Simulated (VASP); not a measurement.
# TePt in VASP: further runs, part 2 of 2

VASP 6.6.1. The steps go on from the part before.

## Step 3: Single point, PBEsol (23.56 Å³/atom)

This run uses another cell than the first one, of 23.56 Å³/atom.

File INCAR:

```
SYSTEM = TePt
ALGO = Normal ; EDIFF = 1E-6
ENCUT = 520 ; GGA = PS
ISIF = 2 ; ISMEAR = -1
LASPH = .True. ; LCHARG = .False.
LREAL = .False. ; LWAVE = .False.
NBANDS = 24 ; NELM = 60
PREC = Accurate ; SIGMA = 0.05
```

File KPOINTS:

```
k-points
0
Gamma
  8 8 8
  0 0 0
```

File POSCAR:

```
TePt
1.0
    2.0076423551      1.1591128541      6.7486887082
   -2.0076423551      1.1591128541      6.7486887082
    0.0000000000     -2.3182257083      6.7486887082
Pt Te
2 2
Direct
    0.1296666667      0.1296666667      0.1296666667
    0.8703333333      0.8703333333      0.8703333333
    0.4020000000      0.4020000000      0.4020000000
    0.5980000000      0.5980000000      0.5980000000
```

Potentials or basis: VASP PAW PBE potentials, release 64 (Pt, Te).

The run is started by

```sh
$ cat potpaw_PBE.64/Pt/POTCAR potpaw_PBE.64/Te/POTCAR > POTCAR
$ mpirun -np 1 vasp_std > vasp.out
```

OUTCAR:

```text
SYSTEM = TePt
   EDIFF = 1E-6
   ENCUT = 520
   GGA = PS
   ISIF = 2
   ISMEAR = -1
   LASPH = .True.
   LREAL = .False.
   NELM = 60
   PREC = Accurate

 ion  position               nearest neighbor table
   1  0.130  0.130  0.130-   3 2.63   3 2.63   3 2.63   2 2.76   2 2.76   2 2.76   4 3.58   4 3.58
                             4 3.58
   2  0.870  0.870  0.870-   4 2.63   4 2.63   4 2.63   1 2.76   1 2.76   1 2.76   3 3.58   3 3.58
                             3 3.58
   3  0.402  0.402  0.402-   1 2.63   1 2.63   1 2.63   2 3.58   2 3.58   2 3.58   4 3.62   4 3.62
                             4 3.62
   4  0.598  0.598  0.598-   2 2.63   2 2.63   2 2.63   1 3.58   1 3.58   1 3.58   3 3.62   3 3.62
                             3 3.62

  LATTYP: Found a trigonal (rhomboedric) cell.
 ALAT       =     7.1357529186
 COS(alpha) =     0.8416846276

  Lattice vectors:

 A1 = (   2.0076423551,   1.1591128541,   6.7486887082)
 A2 = (  -2.0076423551,   1.1591128541,   6.7486887082)
 A3 = (   0.0000000000,  -2.3182257083,   6.7486887082)

Analysis of symmetry for initial positions (statically):
=====================================================================
 Subroutine PRICEL returns:
 Original cell was already a primitive cell.

[... 169 lines left out ...]
  free energy    TOTEN  =       -22.29613408 eV

  energy without entropy =      -22.27811288  energy(sigma->0) =      -22.28712348

 E-fermi :   7.7201     XC(G=0): -10.8486

 val. band max:        7.6927569327   @ k =   0.5000   0.2500   0.1250
 cond. band min:       7.7337282795   @ k =   0.3750   0.1250   0.0000
 fundamental gap:      0.0409713468
 Fermi energy:         7.7201422927

 k-point     1 :       0.0000    0.0000    0.0000
  band No.  band energies     occupation
      1      -5.3515      2.00000
      2      -3.9192      2.00000
      3       1.1728      2.00000
      4       2.4794      2.00000
      5       2.4794      2.00000
      6       3.1415      2.00000
[... 637 lines left out ...]
     23      14.7750      0.00000
     24      15.4079      0.00000

 [... further k-points ...]
[... 5 lines left out ...]
  --------------------------------------------------------------------------------------
  -------------------------------------------------------------------------------------
  Total       -3.1883416     -3.1883416     -2.5787558      0.0000000      0.0000000     -0.0000000
  in kB      -54.2116604    -54.2116604    -43.8468181      0.0000000      0.0000000     -0.0000000
  external PRESSURE =     -50.7567130 kB  Pullay stress =       0.0000000 kB

 VOLUME and BASIS-vectors are now :
 -----------------------------------------------------------------------------
  energy-cutoff  :      520.00
  volume of cell :       94.23
      direct lattice vectors                 reciprocal lattice vectors
     2.007642355  1.159112854  6.748688708     0.249048342  0.143788127  0.049392311
    -2.007642355  1.159112854  6.748688708    -0.249048342  0.143788127  0.049392311
     0.000000000 -2.318225708  6.748688708     0.000000000 -0.287576255  0.049392311

 POSITION                                       TOTAL-FORCE (eV/Angst)
 -----------------------------------------------------------------------------------
      0.00000     -0.00000      2.62524         0.000000     -0.000000      0.166024
      0.00000     -0.00000     17.62083         0.000000      0.000000     -0.166024
      0.00000     -0.00000      8.13892         0.000000     -0.000000      0.369600
      0.00000     -0.00000     12.10715         0.000000      0.000000     -0.369600
 -----------------------------------------------------------------------------------
    total drift:                                0.000000     -0.000000      0.000000

  FREE ENERGIE OF THE ION-ELECTRON SYSTEM (eV)
  ---------------------------------------------------
  free  energy   TOTEN  =       -22.2961340801 eV

  energy  without entropy=      -22.2781128770  energy(sigma->0) =      -22.28712348
```

OSZICAR:

```text
N       E                     dE             d eps       ncg     rms          rms(c)
DAV:   1     0.161471555636E+03    0.16147E+03   -0.13931E+04  3120   0.117E+03
DAV:   2    -0.161311993812E+02   -0.17760E+03   -0.16415E+03  3736   0.224E+02
DAV:   3    -0.229700228143E+02   -0.68388E+01   -0.67449E+01  3936   0.436E+01
DAV:   4    -0.230596035274E+02   -0.89581E-01   -0.89522E-01  3720   0.544E+00
DAV:   5    -0.230613072817E+02   -0.17038E-02   -0.17037E-02  3920   0.709E-01    0.151E+01
DAV:   6    -0.224643407707E+02    0.59697E+00   -0.19024E+00  3416   0.108E+01    0.860E+00
DAV:   7    -0.223423327833E+02    0.12201E+00   -0.30479E-01  3232   0.522E+00    0.318E+00
DAV:   8    -0.222972072160E+02    0.45126E-01   -0.12824E-01  3504   0.282E+00    0.110E+00
DAV:   9    -0.222967639324E+02    0.44328E-03   -0.10639E-02  3656   0.607E-01    0.440E-01
DAV:  10    -0.222961721209E+02    0.59181E-03   -0.30373E-03  3584   0.355E-01    0.986E-02
DAV:  11    -0.222961333535E+02    0.38767E-04   -0.15880E-04  3640   0.678E-02    0.492E-02
DAV:  12    -0.222961345587E+02   -0.12052E-05   -0.11739E-05  3824   0.211E-02    0.374E-02
DAV:  13    -0.222961340801E+02    0.47863E-06   -0.23106E-06  2680   0.118E-02
   1 F= -.22296134E+02 E0= -.22287123E+02  d E =-.180212E-01
```

Run time: 6.2 min. Hardware: 1 thread of Intel Xeon Platinum 8488C (Sapphire Rapids), shared host; peak memory 0.45 GiB.

What came out:

- Free energy: -22.2961 eV
- Pressure: -5.1 GPa
- Largest force: 0.370 eV/Å
- Band gap on the k mesh: zero (bands 16 and 17 overlap by 2.42 eV)

Forces in eV/Å, atoms in the order of the input:
```
Pt   0.000  0.000  0.166
Pt   0.000  0.000 -0.166
Te   0.000  0.000  0.370
Te   0.000  0.000 -0.370
```

Caveat: the cell stands under tension; the PAW data sets were made with another functional, which shifts forces and pressure a little; spin-orbit coupling is left out, which moves the levels of the heavy elements.

## Step 4: Single point, PBEsol (24.01 Å³/atom)

This run uses another cell than the first one, of 24.01 Å³/atom.

File INCAR:

```
ALGO = Normal ; EDIFF = 1E-7
ENCUT = 520 ; GGA = PS
ISIF = 2 ; ISMEAR = -1
LASPH = True ; LCHARG = False
LREAL = False ; LWAVE = False
NBANDS = 24 ; NELM = 80
PREC = Accurate ; SIGMA = 0.05
```

File KPOINTS:

```
k-points
0
Gamma
  8 8 8
```

File POSCAR:

```
TePt
1.0
    2.0204302308      1.1664959376      6.7916751456
   -2.0204302308      1.1664959376      6.7916751456
    0.0000000000     -2.3329918752      6.7916751456
Pt Te
2 2
Direct
    0.1296666667      0.1296666667      0.1296666667
    0.8703333333      0.8703333333      0.8703333333
    0.4020000000      0.4020000000      0.4020000000
    0.5980000000      0.5980000000      0.5980000000
```

The run is started by

```sh
$ cat potpaw_PBE.64/Pt/POTCAR potpaw_PBE.64/Te/POTCAR > POTCAR
$ mpirun -np 1 vasp_std > vasp.out
```

It took 6.8 min on 1 thread of Intel Xeon Platinum 8488C (Sapphire Rapids), shared host; peak memory 0.45 GiB.

The run converged. Its results:

```yaml
Free_energy: -22.2279 eV
Pressure: -7.0 GPa
Largest_force: 0.565 eV/Å
Band_gap_on_the_k_mesh: zero (bands 16 and 17 overlap by 2.37 eV)
```

Forces on the atoms (eV/Å):
```
Pt   0.000  0.000  0.152
Pt   0.000  0.000 -0.152
Te   0.000  0.000  0.565
Te   0.000  0.000 -0.565
```

Stress tensor (GPa, compression positive):
```
-7.54  0.00  0.00
 0.00 -7.54  0.00
 0.00  0.00 -5.94
```

Levels at points of the mesh, in eV from the Fermi level:
| k point | band 12 | band 13 | band 14 | band 15 | band 16 | band 17 | band 18 | band 19 | band 20 | band 21 |
| --- | --- | --- | --- | --- | --- | --- | --- | --- | --- | --- |
| (0.00, 0.00, 0.00) | -1.82 | -1.63 | 0.63 | 0.63 | 0.69 | 1.10 | 2.61 | 2.61 | 4.48 | 5.94 |
| (0.50, 0.00, 0.00) | -2.35 | -2.32 | -1.83 | -1.72 | -0.96 | 0.31 | 1.26 | 1.89 | 3.49 | 4.75 |
| (0.50, 0.50, 0.00) | -2.31 | -2.31 | -1.70 | -1.60 | -1.20 | -1.15 | 2.31 | 3.56 | 4.60 | 5.32 |
| (0.50, 0.50, 0.50) | -1.80 | -1.61 | -1.50 | 1.14 | 1.14 | 1.82 | 1.82 | 3.26 | 4.22 | 4.74 |

Caveat: the cell stands under tension; the PAW data sets were made with another functional, which shifts forces and pressure a little; spin-orbit coupling is left out, which moves the levels of the heavy elements.

## Step 5: Single point, PBEsol (atoms moved at random)

File INCAR:

```
PREC = Accurate
ENCUT = 520
EDIFF = 1E-7
ISMEAR = -1
SIGMA = 0.05
LREAL = False
LASPH = True
NELM = 100
ALGO = Normal
ISIF = 2
LWAVE = False
LCHARG = True
GGA = PS
LELF = True
LVHAR = True
NBANDS = 24
```

File KPOINTS:

```
regular mesh
0
Gamma
  8 8 8
```

File POSCAR:

```
TePt
1.0
    1.9815661262      1.1440577364      6.6610334788
   -1.9815661262      1.1440577364      6.6610334788
    0.0000000000     -2.2881154728      6.6610334788
Pt Te
2 2
Direct
    0.1263410000      0.1369850000      0.1219410000
    0.8594590000      0.8866000000      0.8683810000
    0.4056150000      0.3988250000      0.4023400000
    0.5942080000      0.5959580000      0.5999930000
```

The run is started by

```sh
$ cat potpaw_PBE.64/Pt/POTCAR potpaw_PBE.64/Te/POTCAR > POTCAR
$ mpirun -np 1 vasp_std > vasp.out
```

It took 26 min on 1 thread of Intel Xeon Platinum 8488C (Sapphire Rapids), shared host; peak memory 0.75 GiB.

Results (log left out):

| Property | Result |
| --- | --- |
| Free energy | -22.3114 eV |
| Pressure | 0.5 GPa |
| Largest force | 0.936 eV/Å |
| Band gap on the k mesh | zero (bands 16 and 17 overlap by 2.73 eV) |

Forces in eV/Å, atoms in the order of the input:
```
Pt   0.121 -0.228  0.577
Pt   0.587 -0.150 -0.714
Te  -0.271  0.168 -0.317
Te  -0.437  0.210  0.455
```

Stress tensor (GPa, compression positive):
```
 0.82 -0.07  0.05
-0.07  0.54  0.22
 0.05  0.22  0.04
```

Levels at points of the mesh, in eV from the Fermi level:
| k point | band 12 | band 13 | band 14 | band 15 | band 16 | band 17 | band 18 | band 19 | band 20 | band 21 |
| --- | --- | --- | --- | --- | --- | --- | --- | --- | --- | --- |
| (0.00, 0.00, 0.00) | -2.11 | -1.83 | 0.77 | 0.79 | 0.92 | 1.36 | 2.91 | 2.92 | 4.51 | 5.85 |
| (0.50, 0.00, 0.00) | -2.70 | -2.56 | -2.07 | -1.99 | -1.08 | 0.30 | 1.36 | 2.03 | 3.74 | 4.85 |
| (0.00, 0.50, 0.00) | -2.67 | -2.64 | -2.02 | -2.00 | -1.11 | 0.28 | 1.38 | 1.98 | 3.80 | 4.83 |
| (0.00, 0.00, 0.50) | -2.69 | -2.60 | -2.03 | -2.00 | -1.09 | 0.29 | 1.38 | 1.99 | 3.78 | 4.83 |
| (0.50, 0.50, 0.00) | -2.67 | -2.59 | -2.01 | -1.73 | -1.28 | -1.15 | 2.49 | 3.71 | 4.70 | 5.47 |
| (0.50, 0.00, 0.50) | -2.67 | -2.59 | -1.99 | -1.75 | -1.30 | -1.15 | 2.49 | 3.69 | 4.72 | 5.47 |
| (0.00, 0.50, 0.50) | -2.67 | -2.56 | -2.04 | -1.73 | -1.27 | -1.15 | 2.48 | 3.81 | 4.71 | 5.45 |
| (0.50, 0.50, 0.50) | -2.10 | -1.79 | -1.52 | 1.28 | 1.33 | 2.02 | 2.05 | 3.54 | 4.48 | 4.70 |

Caveat: the cell differs from its parent crystal (atoms moved at random); the PAW data sets were made with another functional, which shifts forces and pressure a little; spin-orbit coupling is left out, which moves the levels of the heavy elements.

## Step 6: The runs side by side

```csv
cell,gap on the mesh (eV),pressure (GPa),largest force (eV/Å)
"a = 6.996 Å, angles 32.7°, 4 atoms, atomic positions A",none,2.3,0.34
"a = 7.136 Å, angles 32.7°, 4 atoms, atomic positions A",none,-5.1,0.37
"a = 7.181 Å, angles 32.7°, 4 atoms, atomic positions A",none,-7.0,0.57
"a = 7.043 Å, angles 32.7°, 4 atoms, atomic positions B",none,0.5,0.94
```

Alike in all rows: task single point; level PBEsol; potentials or basis VASP PAW PBE potentials, release 64 (Pt, Te); no spin polarisation; k mesh 8 × 8 × 8; cutoff (eV) 520; smearing fermi-dirac 0.05 eV.

Caveats: the PAW data sets were made with another functional, which shifts forces and pressure a little; spin-orbit coupling is left out, which moves the levels of the heavy elements; the cell stands under tension (at least some runs).

Absolute energies hang on the potentials; compare differences alone.

The gap in the log of VASP goes by the Fermi energy; the results here count the filled bands.